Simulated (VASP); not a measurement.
# TiN (Fm-3m) in VASP: single point with PBEsol

Aim: the single point of TiN with PBEsol.

Program: VASP 6.6.1. These are calculated values, not measurements. Logs are shortened: lines on timing, memory, paths and dates and some standing lists are left out, and cuts for length are marked.

**1. The cell of the first run**

The structure is cubic, space group Fm-3m (No. 225). The conventional cell has a = 4.204 Å, b = 4.204 Å, c = 4.204 Å, α = 90.00°, β = 90.00°, γ = 90.00°. Ti (site symmetry m-3m) has 6 N at 2.10 Å within 2.8 Å. Within 2.8 Å of N (site symmetry m-3m) lie 6 Ti at 2.10 Å.

**2. Single point, PBEsol**

INCAR

```
SYSTEM = TiN
  PREC = Accurate
  ENCUT = 600
  EDIFF = 1E-6
  ISMEAR = 0
  SIGMA = 0.1
  LREAL = .FALSE.
  LASPH = .TRUE.
  NELM = 120
  ALGO = Normal
  ISIF = 2
  LWAVE = .FALSE.
  LCHARG = .TRUE.
  GGA = PS
  LELF = .TRUE.
  LVHAR = .TRUE.
  NBANDS = 16
  GGA_COMPAT = .FALSE.
```

KPOINTS

```
regular mesh
0
G
  18 18 18
  0 0 0
```

POSCAR

```
TiN
1.0
    0.0000000000      2.1019444405      2.1019444405
    2.1019444405      0.0000000000      2.1019444405
    2.1019444405      2.1019444405      0.0000000000
Ti N
1 1
Direct
    0.0000000000      0.0000000000      0.0000000000
    0.5000000000      0.5000000000      0.5000000000
```

Potentials or basis: VASP PAW PBE potentials, release 64 (Ti_sv, N).

On the command line:

```sh
$ cat potpaw_PBE.64/Ti_sv/POTCAR potpaw_PBE.64/N/POTCAR > POTCAR
$ mpirun -np 1 vasp_std > vasp.out
```

OUTCAR:

```text
SYSTEM = TiN
   PREC = Accurate
   ENCUT = 600
   EDIFF = 1E-6
   ISMEAR = 0
   LREAL = .FALSE.
   LASPH = .TRUE.
   NELM = 120
   ISIF = 2
   GGA = PS

 ion  position               nearest neighbor table
   1  0.000  0.000  0.000-   2 2.10   2 2.10   2 2.10   2 2.10   2 2.10   2 2.10
   2  0.500  0.500  0.500-   1 2.10   1 2.10   1 2.10   1 2.10   1 2.10   1 2.10

  LATTYP: Found a face centered cubic cell.
 ALAT       =     4.2038888810

  Lattice vectors:

 A1 = (   0.0000000000,   2.1019444405,   2.1019444405)
 A2 = (   2.1019444405,   0.0000000000,   2.1019444405)
 A3 = (   2.1019444405,   2.1019444405,   0.0000000000)

Analysis of symmetry for initial positions (statically):
=====================================================================
 Subroutine PRICEL returns:
 Original cell was already a primitive cell.

 Routine SETGRP: Setting up the symmetry group for a
 face centered cubic supercell.

 Subroutine GETGRP returns: Found 48 space group operations
 (whereof 48 operations were pure point group operations)
 out of a pool of 48 trial point group operations.

The static configuration has the point symmetry O_h .

Analysis of symmetry for dynamics (positions and initial velocities):
=====================================================================
 Subroutine PRICEL returns:
 Original cell was already a primitive cell.

 Routine SETGRP: Setting up the symmetry group for a
 face centered cubic supercell.

 Subroutine GETGRP returns: Found 48 space group operations
 (whereof 48 operations were pure point group operations)
 out of a pool of 48 trial point group operations.

The dynamic configuration has the point symmetry O_h .

 Subroutine INISYM returns: Found 48 space group operations
 (whereof 48 operations are pure point group operations),
 and found     1 'primitive' translations

----------------------------------------------------------------------------------------

                                     Primitive cell

  volume of cell :      18.5735

  direct lattice vectors                    reciprocal lattice vectors
     0.000000000  2.101944441  2.101944441    -0.237874984  0.237874984  0.237874984
     2.101944441  0.000000000  2.101944441     0.237874984 -0.237874984  0.237874984
     2.101944441  2.101944441  0.000000000     0.237874984  0.237874984 -0.237874984

  length of vectors
     2.972598335  2.972598335  2.972598335     0.412011558  0.412011558  0.412011558

  position of ions in fractional coordinates (direct lattice)
     0.000000000  0.000000000  0.000000000
     0.500000000  0.500000000  0.500000000

  ion indices of the primitive-cell ions
   primitive index   ion index
                 1           1
                 2           2

----------------------------------------------------------------------------------------

 KPOINTS: regular mesh

Automatic generation of k-mesh.
 Grid dimensions read from file:
 generate k-points for:   18   18   18

 Generating k-lattice:

  Cartesian coordinates                     Fractional coordinates (reciprocal lattice)
    -0.013215277  0.013215277  0.013215277     0.055555556  0.000000000  0.000000000
     0.013215277 -0.013215277  0.013215277     0.000000000  0.055555556  0.000000000
     0.013215277  0.013215277 -0.013215277     0.000000000  0.000000000  0.055555556

  Length of vectors
     0.022889531  0.022889531  0.022889531

  Shift w.r.t. Gamma in fractional coordinates (k-lattice)
     0.000000000  0.000000000  0.000000000

 Subroutine IBZKPT returns following result:
 ===========================================

 Found    195 irreducible k-points:

 Following reciprocal coordinates:
            Coordinates               Weight
  0.000000  0.000000  0.000000      1.000000
  0.055556  0.000000  0.000000      8.000000
  0.111111  0.000000  0.000000      8.000000
  0.166667  0.000000  0.000000      8.000000
  0.222222  0.000000  0.000000      8.000000
  0.277778  0.000000  0.000000      8.000000
[... 16 lines left out ...]
 -0.277778  0.055556  0.000000     24.000000
 -0.222222  0.055556  0.000000     24.000000
 [... further k-points ...]
   k-points           NKPTS =    195   k-points in BZ     NKDIM =    195   number of bands    NBANDS=     16
   number of dos      NEDOS =    301   number of ions     NIONS =      2
   total plane-waves  NPLWV =  13824
   dimension x,y,z NGX =    24 NGY =   24 NGZ =   24
   dimension x,y,z NGXF=    48 NGYF=   48 NGZF=   48
   ions per type =               1   1
   NGX,Y,Z   is equivalent  to a cutoff of  13.42, 13.42, 13.42 a.u.
   NGXF,Y,Z  is equivalent  to a cutoff of  26.84, 26.84, 26.84 a.u.
 SYSTEM =  TiN
   PREC   = accura    normal or accurate (medium, high low for compatibility)
   ISTART =      0    job   : 0-new  1-cont  2-samecut
   ICHARG =      2    charge: 1-file 2-atom 10-const
   ISPIN  =      1    spin polarized calculation?
   LNONCOLLINEAR =      F non collinear calculations
   LSORBIT =      F    spin-orbit coupling
   LASPH  =      T    aspherical Exc in radial PAW
   ENCUT  =  600.0 eV  44.10 Ry    6.64 a.u.   5.94  5.94  5.94*2*pi/ulx,y,z
   NELM   =    120;   NELMIN=  2; NELMDL= -5     # of ELM steps
   EDIFF  = 0.1E-05   stopping-criterion for ELM
   LREAL  =      F    real-space projection
   EDIFFG = 0.1E-04   stopping-criterion for IOM
   NSW    =      0    number of steps for IOM
   IBRION =     -1    ionic relax: 0-MD 1-quasi-New 2-CG
   NFREE  =      0    steps in history (QN), initial steepest desc. (CG)
   ISIF   =      2    stress and relaxation
   ISYM   =      2    0-nonsym 1-usesym 2-fastsym
   POTIM  = 0.5000    time-step for ionic-motion
   TEBEG  =    0.0;   TEEND  =   0.0 temperature during run
   PSTRESS=    0.0 pullay stress
   NELECT =      17.0000    total number of electrons
   NUPDOWN=      -1.0000    fix difference up-down
   EMIN   =  10.00;   EMAX   =-10.00  energy-range for DOS
   EFERMI =   0.00;   METHOD = LEGACY
   ISMEAR =     0;   SIGMA  =   0.10  broadening in eV -4-tet -1-fermi 0-gaus
   EFERMI_NEDOS =   21; number of points for ismear=-14 and -15
   IALGO  =     38    algorithm
   IMIX   =      4    mixing-type and parameters
     AMIX     =   0.40;   BMIX     =  1.00
     AMIX_MAG =   1.60;   BMIX_MAG =  1.00
  volume/ion in A,a.u.               =       9.29        62.67
  Fermi-wavevector in a.u.,A,eV,Ry     =   1.589498  3.003715 34.375160  2.526503
  Thomas-Fermi vector in A             =   2.688338
   LORBIT       =      0    0 simple, 1 ext, 2 COOP (PROOUT), +10 PAW based schemes
   GGA     = PS    functional components
   LHFCALC =     F    Hartree Fock is set to
   AEXX    =    0.0000 exact exchange contribution
   IVDW    =     0    specifies the selected vdW correction
   LEPSILON=     F    determine dielectric tensor
   LRPA    =     F    only Hartree local field effects (RPA)
 non-spin polarized calculation
 Gauss-broadening in eV      SIGMA  =   0.10
  energy-cutoff  :      600.00
  volume of cell :       18.57
 maximum number of plane-waves:       636
   NGX = 11   NGY = 11   NGZ = 11

 number of electron      16.9999998 magnetization

 Free energy of the ion-electron system (eV)
  ---------------------------------------------------
  ext. energy  EPLUGINS =         0.00000000
  ---------------------------------------------------
  free energy    TOTEN  =       -20.78363771 eV

  energy without entropy =      -20.77962220  energy(sigma->0) =      -20.78162996

 E-fermi :  11.6750     XC(G=0): -13.3718

 val. band max:       11.6388564560   @ k =  -0.1667   0.1111   0.0000
 cond. band min:      11.6835438746   @ k =   0.4444   0.2222   0.1111
 fundamental gap:      0.0446874185
 Fermi energy:        11.6749760004

 k-point     1 :       0.0000    0.0000    0.0000
  band No.  band energies     occupation
      1     -45.8910      2.00000
      2     -21.9505      2.00000
      3     -21.9505      2.00000
      4     -21.9505      2.00000
      5      -5.5283      2.00000
      6       9.6241      2.00000
[... 8 lines left out ...]
     15      24.8145      0.00000
     16      31.7685      0.00000

 k-point     2 :       0.0556    0.0000    0.0000
  band No.  band energies     occupation
      1     -45.8877      2.00000
      2     -21.9737      2.00000
      3     -21.9524      2.00000
      4     -21.9524      2.00000
      5      -5.4642      2.00000
      6       9.2423      2.00000
[... 8 lines left out ...]
     15      24.8784      0.00000
     16      31.6698      0.00000

 k-point     3 :       0.1111    0.0000    0.0000
  band No.  band energies     occupation
      1     -45.8780      2.00000
      2     -22.0400      2.00000
      3     -21.9578      2.00000
      4     -21.9578      2.00000
      5      -5.2768      2.00000
      6       8.4341      2.00000
[... 8 lines left out ...]
     15      24.9961      0.00000
     16      31.3905      0.00000

 k-point     4 :       0.1667    0.0000    0.0000
  band No.  band energies     occupation
      1     -45.8632      2.00000
      2     -22.1402      2.00000
      3     -21.9661      2.00000
      4     -21.9661      2.00000
      5      -4.9807      2.00000
      6       7.4818      2.00000
[... 8 lines left out ...]
     15      25.0020      0.00000
     16      30.8166      0.00000
[... 324 lines left out ...]
 k-point    22 :      -0.3333    0.0556    0.0000
  band No.  band energies     occupation
      1     -45.7998      2.00000
      2     -22.5322      2.00000
      3     -22.0238      2.00000
      4     -21.9935      2.00000
      5      -3.5686      2.00000
      6       4.4721      2.00000
[... 8 lines left out ...]
     15      24.9239      0.00000
     16      27.3374      0.00000

 k-point    23 :      -0.2778    0.0556    0.0000
  band No.  band energies     occupation
      1     -45.8171      2.00000
      2     -22.4253      2.00000
      3     -22.0154      2.00000
      4     -21.9818      2.00000
      5      -3.9943      2.00000
      6       5.2307      2.00000
[... 8 lines left out ...]
     15      24.7129      0.00000
     16      28.1334      0.00000

 k-point    24 :      -0.2222    0.0556    0.0000
  band No.  band energies     occupation
      1     -45.8362      2.00000
      2     -22.3046      2.00000
      3     -22.0042      2.00000
      4     -21.9705      2.00000
      5      -4.4262      2.00000
      6       6.0949      2.00000
[... 8 lines left out ...]
     15      24.7869      0.00000
     16      28.9885      0.00000

 [... further k-points ...]
[... 5 lines left out ...]
  --------------------------------------------------------------------------------------
  -------------------------------------------------------------------------------------
  Total        0.0401156      0.0401156      0.0401156      0.0000000      0.0000000     -0.0000000
  in kB        3.4604351      3.4604351      3.4604351      0.0000000      0.0000000     -0.0000000
  external PRESSURE =       3.4604351 kB  Pullay stress =       0.0000000 kB

 VOLUME and BASIS-vectors are now :
 -----------------------------------------------------------------------------
  energy-cutoff  :      600.00
  volume of cell :       18.57
      direct lattice vectors                 reciprocal lattice vectors
     0.000000000  2.101944441  2.101944441    -0.237874984  0.237874984  0.237874984
     2.101944441  0.000000000  2.101944441     0.237874984 -0.237874984  0.237874984
     2.101944441  2.101944441  0.000000000     0.237874984  0.237874984 -0.237874984

 POSITION                                       TOTAL-FORCE (eV/Angst)
 -----------------------------------------------------------------------------------
      0.00000      0.00000      0.00000         0.000000     -0.000000      0.000000
      2.10194      2.10194      2.10194        -0.000000      0.000000     -0.000000
 -----------------------------------------------------------------------------------
    total drift:                                0.000000     -0.000000     -0.000000

  FREE ENERGIE OF THE ION-ELECTRON SYSTEM (eV)
  ---------------------------------------------------
  free  energy   TOTEN  =       -20.7836377137 eV

  energy  without entropy=      -20.7796222042  energy(sigma->0) =      -20.78162996
```

It took 38 s on 1 thread of Intel Xeon 8481C, shared host; peak memory 0.2 GiB.

Results:

```
Free energy            : -20.7836 eV
Pressure               : 0.3 GPa
Band gap on the k mesh : zero (an odd number of electrons rules out a gap without spin polarisation)
```

Levels at points of the mesh, in eV from the Fermi level:
```csv
k point,band 5,band 6,band 7,band 8,band 9,band 10,band 11,band 12,band 13,band 14
"(0.00, 0.00, 0.00)",-17.20,-2.05,-2.05,-2.05,-0.65,-0.65,-0.65,0.60,0.60,5.70
"(0.50, 0.00, 0.00)",-14.58,-8.28,-5.63,-5.63,1.78,1.78,2.49,6.00,6.00,6.13
"(0.50, 0.50, 0.00)",-15.76,-5.90,-3.25,-3.25,-3.23,1.72,2.52,2.52,3.86,10.89
```

Caveat: the PAW data sets were made with another functional, which shifts forces and pressure a little; an odd number of electrons without spin polarisation forces a metal; a magnetic or distorted state may lie lower.

The gap in the log of VASP goes by the Fermi energy; the results here count the filled bands.